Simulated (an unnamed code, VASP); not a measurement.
**H in VASP and in the unnamed code**

```
CELL_PARAMETERS angstrom
7.34342 0.00000 0.00000
0.00000 7.34342 0.00000
0.00000 0.00000 7.34342
ATOMIC_POSITIONS crystal
H 0.29823 0.09465 0.55203
H 0.28029 0.12778 0.45773
H 0.52869 0.68737 0.95277
H 0.43174 0.72022 0.95480
H 0.95154 0.06395 0.43608
H 0.97062 0.05479 0.33592
H 0.50888 0.03566 0.76392
H 0.54146 0.12098 0.71727
H 0.69360 0.39780 0.11600
H 0.79012 0.38733 0.08291
H 0.15824 0.77163 0.57920
H 0.14922 0.79289 0.47962
H 0.84490 0.46648 0.72301
H 0.75793 0.46559 0.66840
H 0.59831 0.23614 0.43193
H 0.53027 0.29636 0.38488
H 0.88320 0.73903 0.15860
H 0.88167 0.73646 0.05678
H 0.70815 0.97165 0.25765
H 0.62139 0.91905 0.25066
H 0.31300 0.41905 0.81574
H 0.35176 0.39346 0.90689
H 0.77569 0.86580 0.59897
H 0.84444 0.83182 0.66680
```

Alike in both runs: functional PBE; k mesh 1 × 1 × 1; occupations fermi-dirac, width 0.02 eV; no spin polarisation.

The unnamed code relaxed the structure, and its values are those at the end. VASP's run is a single point on that final structure, the one shown.

```csv
,VASP,unnamed code
version,VASP 6.6.1,unnamed code
potentials or method,"VASP PAW PBE potentials, release 64 (H)","scalar-relativistic, plane waves, PAW"
plane-wave cutoff (eV),520,420
valence electrons in the cell,24,24
```

|  | VASP | unnamed code | unnamed code less VASP |
| --- | --- | --- | --- |
| rms of the force components (eV/Å) | 0.080 | 0.076 | -0.0044 |

Run times:

- unnamed code: 1.2 s of wall time on 1 thread of an AMD EPYC 9R45 (Zen 5), started by `dft run input.yaml --threads 1 --pin off --max-ram 3072MiB --backend cpu --events-out ev --progress --plain --runs-dir out`.

Each time is that of a single run on a host shared with other jobs, which can slow it. The unnamed code's time covers its whole relaxation, of 3 steps. The unnamed code was a development build.
